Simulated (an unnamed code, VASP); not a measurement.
**Ni in VASP and in the unnamed code**

```xyz
1
Lattice="-0.0530 1.7414 1.7414 1.7414 -0.0530 1.7414 1.7414 1.7414 -0.0530" Properties=species:S:1:pos:R:3 pbc="T T T"
Ni    0.0000    0.0000    0.0000
```

Change from the starting cell: equal xy, yz and zx shear strains of -3 %, crystal datasets.

Alike in both runs: task electric field gradients; functional LDA; k mesh 20 × 20 × 20; occupations fermi-dirac, width 0.05 eV; collinear spin.

```csv
,VASP,unnamed code
version,VASP 6.6.1,unnamed code
potentials or method,"VASP PAW LDA potentials, release 64 (Ni), cutoff 520 eV","all-electron PAW with datasets made for the crystal, scalar-relativistic"
```

|  | VASP | unnamed code | unnamed code less VASP |
| --- | --- | --- | --- |
| pressure (GPa) | -18.7 | -19.0 | -0.23 |
| traceless stress, the component that is largest in VASP (GPa) | 3.26 | 3.33 | +0.070 |
| net moment per atom (μB) | 0.61 | 0.62 | +0.016 |
| size of the moment on the site where the two differ most (μB) | 0.61 | 0.66 | +0.041 |
| size of Vzz on the site where it differs most (V/Å²) | 1.2 | 3.5 | +2.36 |

LDA's correlation is that of Perdew and Zunger in VASP and of Perdew and Wang (1992) in the unnamed code. Site moments also hang on the region over which each program counts them. The unnamed code ran all-electron here, and VASP with PAW potentials. The unnamed code's warnings: printed levels off.

Time and hardware:

|  | VASP | unnamed code |
| --- | --- | --- |
| wall time | not given | 102 s |
| run on | 1 core | 1 thread |
| processor | virtual AMD Turin | Arm Neoverse V1 |
| launch command | `mpirun -np 1 vasp_std > vasp.out` | `dft run input.yaml --threads 1 --pin off --max-ram 3072MiB --backend cpu --events-out ev --progress --plain --runs-dir out` |

Each time is that of a single run on a host shared with other jobs, which can slow it. A run may also have computed things that aren't shown. The unnamed code was a development build.
